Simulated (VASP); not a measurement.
# C in VASP: single point with PBEsol

Aim: the single point of C with PBEsol.

All numbers are computed with VASP 6.6.1; they aren't measurements. Logs are shortened: lines on timing, memory, paths and dates and some standing lists are left out, and cuts for length are marked.

## (1) The cell of the first run

The cell holds a slab with vacuum, 2 atoms: a = 2.521 Å, b = 2.521 Å, c = 8.620 Å, α = 90.00°, β = 90.00°, γ = 120.00°.

## (2) Single point, PBEsol (strained and its atoms moved)

File INCAR:

```
PREC = Accurate ; ENCUT = 600
EDIFF = 1E-6 ; ISMEAR = 0
SIGMA = 0.1 ; LREAL = F
LASPH = T ; NELM = 120
ALGO = Normal ; ISIF = 2
LWAVE = F ; LCHARG = T
GGA = PS ; LELF = T
LVHAR = T ; NBANDS = 11
GGA_COMPAT = F
```

File KPOINTS:

```
Automatic mesh
0
Gamma
  18 18 4
```

File POSCAR:

```
C
1.0
    2.5208165609      0.0000000000      0.0000000000
   -1.2604082804      2.1830911800      0.0000000000
    0.0000000000      0.0000000000      8.6202928140
C
2
Direct
    0.3333333300      0.6666666700     -0.0117318521
    0.6666666700      0.3333333300      0.0117318521
```

Potentials or basis: VASP PAW PBE potentials, release 64 (C).

The run is started by

```console
$ cat potpaw_PBE.64/C/POTCAR > POTCAR
$ mpirun -np 1 vasp_std > vasp.out
```

OUTCAR:

```text
PREC = Accurate
   ENCUT = 600
   EDIFF = 1E-6
   ISMEAR = 0
   LREAL = F
   LASPH = T
   NELM = 120
   ISIF = 2
   GGA = PS

 ion  position               nearest neighbor table
   1  0.333  0.667  0.988-   2 1.47   2 1.47   2 1.47
   2  0.667  0.333  0.012-   1 1.47   1 1.47   1 1.47

  LATTYP: Found a hexagonal cell.
 ALAT       =     2.5208165609
 C/A-ratio  =     3.4196430425

  Lattice vectors:

 A1 = (   2.5208165609,   0.0000000000,   0.0000000000)
 A2 = (  -1.2604082804,   2.1830911800,   0.0000000000)
 A3 = (   0.0000000000,   0.0000000000,   8.6202928140)

Analysis of symmetry for initial positions (statically):
=====================================================================
 Subroutine PRICEL returns:
 Original cell was already a primitive cell.

 Routine SETGRP: Setting up the symmetry group for a
 hexagonal supercell.

 Subroutine GETGRP returns: Found 12 space group operations
 (whereof 12 operations were pure point group operations)
 out of a pool of 24 trial point group operations.

The static configuration has the point symmetry D_3d.

Analysis of symmetry for dynamics (positions and initial velocities):
=====================================================================
 Subroutine PRICEL returns:
 Original cell was already a primitive cell.

 Routine SETGRP: Setting up the symmetry group for a
 hexagonal supercell.

 Subroutine GETGRP returns: Found 12 space group operations
 (whereof 12 operations were pure point group operations)
 out of a pool of 24 trial point group operations.

The dynamic configuration has the point symmetry D_3d.

 Subroutine INISYM returns: Found 12 space group operations
 (whereof 12 operations are pure point group operations),
 and found     1 'primitive' translations

----------------------------------------------------------------------------------------

                                     Primitive cell

  volume of cell :      47.4390

  direct lattice vectors                    reciprocal lattice vectors
     2.520816561  0.000000000  0.000000000     0.396696854  0.229033036  0.000000000
    -1.260408280  2.183091180  0.000000000     0.000000000  0.458066071  0.000000000
     0.000000000  0.000000000  8.620292814     0.000000000  0.000000000  0.116005340

  length of vectors
     2.520816561  2.520816561  8.620292814     0.458066071  0.458066071  0.116005340

  position of ions in fractional coordinates (direct lattice)
     0.333333330  0.666666670  0.988268148
     0.666666670  0.333333330  0.011731852

  ion indices of the primitive-cell ions
   primitive index   ion index
                 1           1
                 2           2

----------------------------------------------------------------------------------------

 KPOINTS: Automatic mesh

Automatic generation of k-mesh.
 Grid dimensions read from file:
 generate k-points for:   18   18    4

 Generating k-lattice:

  Cartesian coordinates                     Fractional coordinates (reciprocal lattice)
     0.022038714  0.012724058  0.000000000     0.055555556  0.000000000  0.000000000
     0.000000000  0.025448115  0.000000000     0.000000000  0.055555556  0.000000000
     0.000000000  0.000000000  0.029001335     0.000000000  0.000000000  0.250000000

  Length of vectors
     0.025448115  0.025448115  0.029001335

  Shift w.r.t. Gamma in fractional coordinates (k-lattice)
     0.000000000  0.000000000  0.000000000

 Subroutine IBZKPT returns following result:
 ===========================================

 Found    138 irreducible k-points:

 Following reciprocal coordinates:
            Coordinates               Weight
  0.000000  0.000000  0.000000      1.000000
  0.055556  0.000000  0.000000      6.000000
  0.111111  0.000000  0.000000      6.000000
  0.166667  0.000000  0.000000      6.000000
  0.222222  0.000000  0.000000      6.000000
  0.277778  0.000000  0.000000      6.000000
[... 16 lines left out ...]
  0.333333  0.111111  0.000000     12.000000
  0.388889  0.111111  0.000000     12.000000
 [... further k-points ...]
   k-points           NKPTS =    138   k-points in BZ     NKDIM =    138   number of bands    NBANDS=     11
   number of dos      NEDOS =    301   number of ions     NIONS =      2
   total plane-waves  NPLWV =  28000
   dimension x,y,z NGX =    20 NGY =   20 NGZ =   70
   dimension x,y,z NGXF=    40 NGYF=   40 NGZF=  140
   ions per type =               2
   NGX,Y,Z   is equivalent  to a cutoff of  13.19, 13.19, 13.50 a.u.
   NGXF,Y,Z  is equivalent  to a cutoff of  26.38, 26.38, 27.00 a.u.
 SYSTEM =  unknown system
   PREC   = accura    normal or accurate (medium, high low for compatibility)
   ISTART =      0    job   : 0-new  1-cont  2-samecut
   ICHARG =      2    charge: 1-file 2-atom 10-const
   ISPIN  =      1    spin polarized calculation?
   LNONCOLLINEAR =      F non collinear calculations
   LSORBIT =      F    spin-orbit coupling
   LASPH  =      T    aspherical Exc in radial PAW
   ENCUT  =  600.0 eV  44.10 Ry    6.64 a.u.   5.03  5.03 17.22*2*pi/ulx,y,z
   NELM   =    120;   NELMIN=  2; NELMDL= -5     # of ELM steps
   EDIFF  = 0.1E-05   stopping-criterion for ELM
   LREAL  =      F    real-space projection
   EDIFFG = 0.1E-04   stopping-criterion for IOM
   NSW    =      0    number of steps for IOM
   IBRION =     -1    ionic relax: 0-MD 1-quasi-New 2-CG
   NFREE  =      0    steps in history (QN), initial steepest desc. (CG)
   ISIF   =      2    stress and relaxation
   ISYM   =      2    0-nonsym 1-usesym 2-fastsym
   POTIM  = 0.5000    time-step for ionic-motion
   TEBEG  =    0.0;   TEEND  =   0.0 temperature during run
   PSTRESS=    0.0 pullay stress
   NELECT =       8.0000    total number of electrons
   NUPDOWN=      -1.0000    fix difference up-down
   EMIN   =  10.00;   EMAX   =-10.00  energy-range for DOS
   EFERMI =   0.00;   METHOD = LEGACY
   ISMEAR =     0;   SIGMA  =   0.10  broadening in eV -4-tet -1-fermi 0-gaus
   EFERMI_NEDOS =   21; number of points for ismear=-14 and -15
   IALGO  =     38    algorithm
   IMIX   =      4    mixing-type and parameters
     AMIX     =   0.40;   BMIX     =  1.00
     AMIX_MAG =   1.60;   BMIX_MAG =  1.00
  volume/ion in A,a.u.               =      23.72       160.07
  Fermi-wavevector in a.u.,A,eV,Ry     =   0.904468  1.709196 11.130409  0.818062
  Thomas-Fermi vector in A             =   2.027918
   LORBIT       =      0    0 simple, 1 ext, 2 COOP (PROOUT), +10 PAW based schemes
   GGA     = PS    functional components
   LHFCALC =     F    Hartree Fock is set to
   AEXX    =    0.0000 exact exchange contribution
   IVDW    =     0    specifies the selected vdW correction
   LEPSILON=     F    determine dielectric tensor
   LRPA    =     F    only Hartree local field effects (RPA)
 non-spin polarized calculation
 Gauss-broadening in eV      SIGMA  =   0.10
  energy-cutoff  :      600.00
  volume of cell :       47.44
 maximum number of plane-waves:      1623
   NGX = 11   NGY = 11   NGZ = 35

 number of electron       8.0000001 magnetization

 Free energy of the ion-electron system (eV)
  ---------------------------------------------------
  ext. energy  EPLUGINS =         0.00000000
  ---------------------------------------------------
  free energy    TOTEN  =       -18.86316075 eV

  energy without entropy =      -18.86246422  energy(sigma->0) =      -18.86281249

 E-fermi :  -1.1991     XC(G=0):  -4.9062

 val. band max:       -1.1990895328   @ k =   0.3333   0.3333   0.0000
 cond. band min:      -1.1990629140   @ k =   0.3333   0.3333   0.2500
 fundamental gap:      0.0000266188
 Fermi energy:        -1.1990815163

 k-point     1 :       0.0000    0.0000    0.0000
  band No.  band energies     occupation
      1     -19.9631      2.00000
      2      -8.2452      2.00000
      3      -3.8100      2.00000
      4      -3.8100      2.00000
      5       2.0246      0.00000
      6       4.5699      0.00000
      7       5.4592      0.00000
      8       6.7370      0.00000
      9       6.7370      0.00000
     10       9.5731      0.00000
     11       9.8942      0.00000

 k-point     2 :       0.0556    0.0000    0.0000
  band No.  band energies     occupation
      1     -19.8924      2.00000
      2      -8.1642      2.00000
      3      -4.1090      2.00000
      4      -3.9579      2.00000
      5       2.1134      0.00000
      6       4.6627      0.00000
      7       5.5132      0.00000
      8       6.7692      0.00000
      9       7.0232      0.00000
     10       9.4398      0.00000
     11      10.0435      0.00000

 k-point     3 :       0.1111    0.0000    0.0000
  band No.  band energies     occupation
      1     -19.6809      2.00000
      2      -7.9230      2.00000
      3      -4.9237      2.00000
      4      -4.3509      2.00000
      5       2.3763      0.00000
      6       4.9398      0.00000
      7       5.6450      0.00000
      8       6.7893      0.00000
      9       7.8252      0.00000
     10       9.0645      0.00000
     11      10.5254      0.00000

 k-point     4 :       0.1667    0.0000    0.0000
  band No.  band energies     occupation
      1     -19.3295      2.00000
      2      -7.5315      2.00000
      3      -6.0765      2.00000
      4      -4.8796      2.00000
      5       2.7981      0.00000
      6       5.3953      0.00000
      7       5.7202      0.00000
      8       6.7436      0.00000
      9       8.5750      0.00000
     10       9.0139      0.00000
     11      11.3301      0.00000
[... 239 lines left out ...]
 k-point    22 :       0.2778    0.1111    0.0000
  band No.  band energies     occupation
      1     -17.2599      2.00000
      2     -10.2451      2.00000
      3      -7.2625      2.00000
      4      -5.2042      2.00000
      5       2.7423      0.00000
      6       6.1064      0.00000
      7       7.2552      0.00000
      8       8.0602      0.00000
      9       9.8009      0.00000
     10      11.9458      0.00000
     11      13.3178      0.00000

 k-point    23 :       0.3333    0.1111    0.0000
  band No.  band energies     occupation
      1     -16.3937      2.00000
      2     -11.5749      2.00000
      3      -7.6181      2.00000
      4      -4.3224      2.00000
      5       1.6636      0.00000
      6       7.0543      0.00000
      7       7.2239      0.00000
      8       9.1034      0.00000
      9      10.8846      0.00000
     10      12.5893      0.00000
     11      13.1835      0.00000

 k-point    24 :       0.3889    0.1111    0.0000
  band No.  band energies     occupation
      1     -15.4498      2.00000
      2     -12.8107      2.00000
      3      -7.8335      2.00000
      4      -3.4935      2.00000
      5       0.6654      0.00000
      6       6.9367      0.00000
      7       8.5472      0.00000
      8      10.0934      0.00000
      9      11.7951      0.00000
     10      12.0532      0.00000
     11      12.7574      0.00000

 [... further k-points ...]
[... 5 lines left out ...]
  --------------------------------------------------------------------------------------
  -------------------------------------------------------------------------------------
  Total       -3.1129074     -3.1129074     -0.7274463     -0.0000000      0.0000000      0.0000000
  in kB     -105.1336259   -105.1336259    -24.5683720     -0.0000000      0.0000000      0.0000000
  external PRESSURE =     -78.2785413 kB  Pullay stress =       0.0000000 kB

 VOLUME and BASIS-vectors are now :
 -----------------------------------------------------------------------------
  energy-cutoff  :      600.00
  volume of cell :       47.44
      direct lattice vectors                 reciprocal lattice vectors
     2.520816561  0.000000000  0.000000000     0.396696854  0.229033036  0.000000000
    -1.260408280  2.183091180  0.000000000     0.000000000  0.458066071  0.000000000
     0.000000000  0.000000000  8.620292814     0.000000000  0.000000000  0.116005340

 POSITION                                       TOTAL-FORCE (eV/Angst)
 -----------------------------------------------------------------------------------
     -0.00000      1.45539      8.51916         0.000000     -0.000000      3.429877
      1.26041      0.72770      0.10113        -0.000000      0.000000     -3.429877
 -----------------------------------------------------------------------------------
    total drift:                               -0.000000      0.000000      0.000000

  FREE ENERGIE OF THE ION-ELECTRON SYSTEM (eV)
  ---------------------------------------------------
  free  energy   TOTEN  =       -18.8631607550 eV

  energy  without entropy=      -18.8624642247  energy(sigma->0) =      -18.86281249
```

Wall time 1.9 min (1 thread of Intel Xeon 8259CL, shared host); peak memory 0.21 GiB.

Results:

```yaml
Free_energy: -18.8632 eV
Largest_force: 3.430 eV/Å
Band_gap_on_the_k_mesh: zero (filled and empty bands touch)
```

Forces on the atoms (eV/Å):
```
C    0.000  0.000  3.430
C    0.000  0.000 -3.430
```

Levels at points of the mesh, in eV from the Fermi level:
```tsv
k point	band 2	band 3	band 4	band 5	band 6	band 7
(0.00, 0.00, 0.00)	-7.05	-2.61	-2.61	3.22	5.77	6.66
(0.50, 0.00, 0.00)	-12.55	-5.81	-2.13	1.46	6.85	10.86
(0.00, 0.00, 0.50)	-7.05	-2.61	-2.61	3.77	4.23	7.94
(0.50, 0.00, 0.50)	-12.55	-5.81	-2.13	1.46	6.85	11.12
```

Caveat: the cell differs from its parent crystal (strained and its atoms moved); there is no dipole correction, which matters where the two faces differ; the PAW data sets were made with another functional, which shifts forces and pressure a little.
